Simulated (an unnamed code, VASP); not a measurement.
**One calculation of AlH7, two programs**

```
Al H
1.0
     4.80800    0.00000    0.00000
     0.00000    4.80800    0.00000
     0.00000    0.00000    3.57637
Al H
1 7
Direct
  0.00000 0.00000 0.00000
  0.50000 0.50000 0.39513
  0.50000 0.50000 0.60487
  0.99913 0.59154 0.00000
  0.00087 0.40846 0.00000
  0.40846 0.99913 0.00000
  0.59154 0.00087 0.00000
  0.00000 0.00000 0.50000
```

Alike in both runs: functional PBE; k mesh 4 × 4 × 5; occupations gaussian, width 0.2 eV; no spin polarisation.

The unnamed code relaxed the structure, and its values are those at the end. VASP's run is a single point on that final structure, the one shown.

|  | VASP | unnamed code |
| --- | --- | --- |
| version | VASP 6.6.1 | unnamed code |
| potentials or method | VASP PAW PBE potentials, release 64 (Al, H) | scalar-relativistic, plane waves, PAW |
| plane-wave cutoff (eV) | 500 | 420 |
| valence electrons in the cell | 10 | 10 |

VASP gave:

* gap on the k mesh at the Fermi level (eV): none
* pressure (GPa): -0.2
* rms of the force components (eV/Å): 0.009

Estimate the unnamed code's values.

gap on the k mesh at the Fermi level (eV): none; pressure (GPa): 0.1; rms of the force components (eV/Å): 0.006.

A gap of «none» marks a metal or a gap that the smearing closes.

Run times:

|  | unnamed code | VASP |
| --- | --- | --- |
| wall time | 11 s | not given |
| run on | 1 thread | 1 core |
| processor | Arm Neoverse V2 | Intel Xeon 8259CL |
| launch command | `dft run input.yaml --threads 1 --pin off --max-ram 2560MiB --backend cpu --events-out ev --progress --plain --runs-dir out` | `mpirun -np 1 vasp_std > vasp.out` |

Each time is that of a single run on a host shared with other jobs, which can slow it. The unnamed code's time covers its whole relaxation, of 11 steps. The unnamed code was a development build.
